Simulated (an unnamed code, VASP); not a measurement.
# Two plane-wave programs on YPdF2

```
Y Pd F
1.0
     3.30062    0.00000    0.00000
    -1.65031    2.85842    0.00000
     0.00000    0.00000    5.36180
Y Pd F
1 1 2
Direct
  0.00000 0.00000 0.50000
  0.00000 0.00000 0.00000
  0.33333 0.66667 0.82154
  0.66667 0.33333 0.17846
```

Alike in both runs: task relaxation of cell and atoms; functional PBE; k mesh 6 × 6 × 4; occupations gaussian, width 0.1 eV; no spin polarisation.

|  | VASP | unnamed code |
| --- | --- | --- |
| version | VASP 6.6.1 | unnamed code |
| potentials or method | VASP PAW PBE potentials, release 64 (Y_sv, Pd, F) | scalar-relativistic, plane waves, PAW |
| plane-wave cutoff (eV) | 600 | 420 |
| valence electrons in the cell | 35 | 43 |

|  | VASP | unnamed code | unnamed code less VASP |
| --- | --- | --- | --- |
| gap on the k mesh at the Fermi level, each at its own relaxed structure (eV) | none | none | - |
| relaxed volume (Å³/atom) | 18.19 | 18.41 | +0.229 |
| relaxed length of the cell vector where the two differ most in proportion (Å) | 3.836 | 3.856 | +0.0202 |

A gap of «none» marks a metal or a gap that the smearing closes. VASP's potentials hold 35 valence electrons a cell and the unnamed code's 43, so a difference there can come from the potentials and not from the codes.

The k mesh is coarse, so the values compare programs but aren't converged. Noted on VASP's run: the volume moved by over 15 %.

Run times:

- unnamed code: 30 s of wall time on 1 thread of an Arm Neoverse V2, started by `dft run input.yaml --threads 1 --pin off --max-ram 2048MiB --backend cpu --events-out ev --progress --plain --runs-dir out`.

Each run was timed once on a shared host, so it is rough. The unnamed code's time covers its whole relaxation, of 16 steps. The unnamed code was a development build.
